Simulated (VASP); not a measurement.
# Cu (Fm-3m) in VASP: further runs, part 2 of 2

VASP 6.6.1.

## 3. Single point, LDA

This run uses another cell than the first one, of 10.87 Å³/atom.

INCAR reads:

```
SYSTEM = Cu
PREC = Accurate
ENCUT = 600
EDIFF = 1E-6
ISMEAR = -1
SIGMA = 0.05
LREAL = .FALSE.
LASPH = .TRUE.
NELM = 120
ALGO = Normal
ISIF = 2
LWAVE = .FALSE.
LCHARG = .FALSE.
NBANDS = 12
GGA_COMPAT = .FALSE.
```

KPOINTS reads:

```
Automatic mesh
0
G
  11 11 11
  0 0 0
```

POSCAR reads:

```
Cu
1.0
    0.0000000000      1.7582646139      1.7582646139
    1.7582646139      0.0000000000      1.7582646139
    1.7582646139      1.7582646139      0.0000000000
Cu
1
Direct
    0.0000000000      0.0000000000      0.0000000000
```

Potentials or basis: VASP PAW LDA potentials, release 64 (Cu).

On the command line:

```bash
cat potpaw_LDA.64/Cu/POTCAR > POTCAR
mpirun -np 1 vasp_std > vasp.out
```

OUTCAR:

```text
SYSTEM = Cu
   PREC = Accurate
   ENCUT = 600
   EDIFF = 1E-6
   ISMEAR = -1
   LREAL = .FALSE.
   LASPH = .TRUE.
   NELM = 120
   ISIF = 2

 ion  position               nearest neighbor table
   1  0.000  0.000  0.000-

  LATTYP: Found a face centered cubic cell.
 ALAT       =     3.5165292278

  Lattice vectors:

 A1 = (   0.0000000000,   1.7582646139,   1.7582646139)
 A2 = (   1.7582646139,   0.0000000000,   1.7582646139)
 A3 = (   1.7582646139,   1.7582646139,   0.0000000000)

Analysis of symmetry for initial positions (statically):
=====================================================================
 Subroutine PRICEL returns:
 Original cell was already a primitive cell.

 Routine SETGRP: Setting up the symmetry group for a
 face centered cubic supercell.

 Subroutine GETGRP returns: Found 48 space group operations
 (whereof 48 operations were pure point group operations)
 out of a pool of 48 trial point group operations.

The static configuration has the point symmetry O_h .

Analysis of symmetry for dynamics (positions and initial velocities):
=====================================================================
 Subroutine PRICEL returns:
 Original cell was already a primitive cell.

 Routine SETGRP: Setting up the symmetry group for a
 face centered cubic supercell.

 Subroutine GETGRP returns: Found 48 space group operations
 (whereof 48 operations were pure point group operations)
 out of a pool of 48 trial point group operations.

The dynamic configuration has the point symmetry O_h .

 Subroutine INISYM returns: Found 48 space group operations
 (whereof 48 operations are pure point group operations),
 and found     1 'primitive' translations

----------------------------------------------------------------------------------------

                                     Primitive cell

  volume of cell :      10.8713

  direct lattice vectors                    reciprocal lattice vectors
     0.000000000  1.758264614  1.758264614    -0.284371303  0.284371303  0.284371303
     1.758264614  0.000000000  1.758264614     0.284371303 -0.284371303  0.284371303
     1.758264614  1.758264614  0.000000000     0.284371303  0.284371303 -0.284371303

  length of vectors
     2.486561663  2.486561663  2.486561663     0.492545546  0.492545546  0.492545546

  position of ions in fractional coordinates (direct lattice)
     0.000000000  0.000000000  0.000000000

  ion indices of the primitive-cell ions
   primitive index   ion index
                 1           1

----------------------------------------------------------------------------------------

 KPOINTS: Automatic mesh

Automatic generation of k-mesh.
 Grid dimensions read from file:
 generate k-points for:   11   11   11

 Generating k-lattice:

  Cartesian coordinates                     Fractional coordinates (reciprocal lattice)
    -0.025851937  0.025851937  0.025851937     0.090909091  0.000000000  0.000000000
     0.025851937 -0.025851937  0.025851937     0.000000000  0.090909091  0.000000000
     0.025851937  0.025851937 -0.025851937     0.000000000  0.000000000  0.090909091

  Length of vectors
     0.044776868  0.044776868  0.044776868

  Shift w.r.t. Gamma in fractional coordinates (k-lattice)
     0.000000000  0.000000000  0.000000000

 Subroutine IBZKPT returns following result:
 ===========================================

 Found     56 irreducible k-points:

 Following reciprocal coordinates:
            Coordinates               Weight
  0.000000  0.000000  0.000000      1.000000
  0.090909  0.000000  0.000000      8.000000
  0.181818  0.000000  0.000000      8.000000
  0.272727  0.000000  0.000000      8.000000
  0.363636  0.000000  0.000000      8.000000
  0.454545  0.000000  0.000000      8.000000
[... 16 lines left out ...]
 -0.272727  0.181818  0.000000     24.000000
 -0.181818  0.181818  0.000000     12.000000
 [... further k-points ...]
   k-points           NKPTS =     56   k-points in BZ     NKDIM =     56   number of bands    NBANDS=     12
   number of dos      NEDOS =    301   number of ions     NIONS =      1
   total plane-waves  NPLWV =   8000
   dimension x,y,z NGX =    20 NGY =   20 NGZ =   20
   dimension x,y,z NGXF=    40 NGYF=   40 NGZF=   40
   ions per type =               1
   NGX,Y,Z   is equivalent  to a cutoff of  13.37, 13.37, 13.37 a.u.
   NGXF,Y,Z  is equivalent  to a cutoff of  26.74, 26.74, 26.74 a.u.
 SYSTEM =  Cu
   PREC   = accura    normal or accurate (medium, high low for compatibility)
   ISTART =      0    job   : 0-new  1-cont  2-samecut
   ICHARG =      2    charge: 1-file 2-atom 10-const
   ISPIN  =      1    spin polarized calculation?
   LNONCOLLINEAR =      F non collinear calculations
   LSORBIT =      F    spin-orbit coupling
   LASPH  =      T    aspherical Exc in radial PAW
   ENCUT  =  600.0 eV  44.10 Ry    6.64 a.u.   4.97  4.97  4.97*2*pi/ulx,y,z
   NELM   =    120;   NELMIN=  2; NELMDL= -5     # of ELM steps
   EDIFF  = 0.1E-05   stopping-criterion for ELM
   LREAL  =      F    real-space projection
[... 7 lines left out ...]
   TEBEG  =    0.0;   TEEND  =   0.0 temperature during run
   PSTRESS=    0.0 pullay stress
   NELECT =      11.0000    total number of electrons
   NUPDOWN=      -1.0000    fix difference up-down
   EMIN   =  10.00;   EMAX   =-10.00  energy-range for DOS
   EFERMI =   0.00;   METHOD = LEGACY
   ISMEAR =    -1;   SIGMA  =   0.05  broadening in eV -4-tet -1-fermi 0-gaus
   EFERMI_NEDOS =   21; number of points for ismear=-14 and -15
   IALGO  =     38    algorithm
   IMIX   =      4    mixing-type and parameters
     AMIX     =   0.40;   BMIX     =  1.00
     AMIX_MAG =   1.60;   BMIX_MAG =  1.00
  volume/ion in A,a.u.               =      10.87        73.36
  Fermi-wavevector in a.u.,A,eV,Ry     =   1.643532  3.105825 36.752021  2.701197
  Thomas-Fermi vector in A             =   2.733650
   LORBIT       =      0    0 simple, 1 ext, 2 COOP (PROOUT), +10 PAW based schemes
   GGA     = CA    functional components
   LHFCALC =     F    Hartree Fock is set to
   AEXX    =    0.0000 exact exchange contribution
   IVDW    =     0    specifies the selected vdW correction
   LEPSILON=     F    determine dielectric tensor
   LRPA    =     F    only Hartree local field effects (RPA)
 non-spin polarized calculation
  energy-cutoff  :      600.00
  volume of cell :       10.87
 maximum number of plane-waves:       375
   NGX =  9   NGY =  9   NGZ =  9

 number of electron      10.9999997 magnetization

 Free energy of the ion-electron system (eV)
  ---------------------------------------------------
  ext. energy  EPLUGINS =         0.00000000
  ---------------------------------------------------
  free energy    TOTEN  =        -4.71478815 eV

  energy without entropy =       -4.71337688  energy(sigma->0) =       -4.71408251

 E-fermi :   8.4995     XC(G=0): -13.5943

 val. band max:        8.3889418863   @ k =   0.4545   0.2727   0.0000
 cond. band min:       8.5944564182   @ k =   0.4545   0.3636   0.0000
 fundamental gap:      0.2055145319
 Fermi energy:         8.4995432808

 k-point     1 :       0.0000    0.0000    0.0000
  band No.  band energies     occupation
      1      -1.5734      2.00000
      2       5.0793      2.00000
      3       5.0793      2.00000
      4       5.0793      2.00000
      5       6.0312      2.00000
      6       6.0312      2.00000
      7      31.7569      0.00000
      8      34.8901      0.00000
      9      34.8901      0.00000
     10      34.8901      0.00000
     11      37.5096      0.00000
     12      37.5096      0.00000

 k-point     2 :       0.0909    0.0000    0.0000
  band No.  band energies     occupation
      1      -1.2552      2.00000
      2       5.0084      2.00000
      3       5.1410      2.00000
      4       5.1410      2.00000
      5       6.0081      2.00000
      6       6.0081      2.00000
      7      29.8614      0.00000
      8      32.7892      0.00000
      9      34.1026      0.00000
     10      34.1026      0.00000
     11      38.6982      0.00000
     12      38.6982      0.00000
[... 316 lines left out ...]
 k-point    24 :      -0.1818    0.1818    0.0000
  band No.  band energies     occupation
      1       1.5006      2.00000
      2       4.5529      2.00000
      3       5.1476      2.00000
      4       5.6403      2.00000
      5       5.6619      2.00000
      6       6.7515      2.00000
      7      22.4840      0.00000
      8      23.3003      0.00000
      9      33.5821      0.00000
     10      34.0479      0.00000
     11      36.7984      0.00000
     12      39.2268      0.00000

 [... further k-points ...]

------------------------ aborting loop because EDIFF is reached ----------------------------------------

  FORCE on cell =-STRESS in cart. coord.  units (eV):
  Direction    XX          YY          ZZ          XY          YZ          ZX
  --------------------------------------------------------------------------------------
  -------------------------------------------------------------------------------------
  Total        0.0640056      0.0640056      0.0640056      0.0000000     -0.0000000      0.0000000
  in kB        9.4329205      9.4329205      9.4329205      0.0000000     -0.0000000      0.0000000
  external PRESSURE =       9.4329205 kB  Pullay stress =       0.0000000 kB

 VOLUME and BASIS-vectors are now :
 -----------------------------------------------------------------------------
  energy-cutoff  :      600.00
  volume of cell :       10.87
      direct lattice vectors                 reciprocal lattice vectors
     0.000000000  1.758264614  1.758264614    -0.284371303  0.284371303  0.284371303
     1.758264614  0.000000000  1.758264614     0.284371303 -0.284371303  0.284371303
     1.758264614  1.758264614  0.000000000     0.284371303  0.284371303 -0.284371303

 POSITION                                       TOTAL-FORCE (eV/Angst)
 -----------------------------------------------------------------------------------
      0.00000      0.00000      0.00000         0.000000      0.000000     -0.000000
 -----------------------------------------------------------------------------------
    total drift:                                0.000000      0.000000      0.000000

  FREE ENERGIE OF THE ION-ELECTRON SYSTEM (eV)
  ---------------------------------------------------
  free  energy   TOTEN  =        -4.7147881466 eV

  energy  without entropy=       -4.7133768801  energy(sigma->0) =       -4.71408251
```

stdout:

```text
POSCAR found type information on POSCAR Cu
 POSCAR found :  1 types and       1 ions
 scaLAPACK will be used
 LDA part: xc-table for (Slater(with rela. corr.)+CA(PZ))
 , standard interpolation
 POSCAR, INCAR and KPOINTS ok, starting setup
 FFT: planning ... GRIDC
 FFT: planning ... GRID_SOFT
 FFT: planning ... GRID
 WAVECAR not read
 entering main loop
```

Wall time 6.1 s (1 thread of Intel Xeon 8481C, shared host); peak memory 0.12 GiB.

Results:

```yaml
Free_energy: -4.7148 eV
Pressure: 0.9 GPa
Band_gap_on_the_k_mesh: zero (an odd number of electrons rules out a gap without spin polarisation)
```

The gap in the log of VASP goes by the Fermi energy; the results here count the filled bands.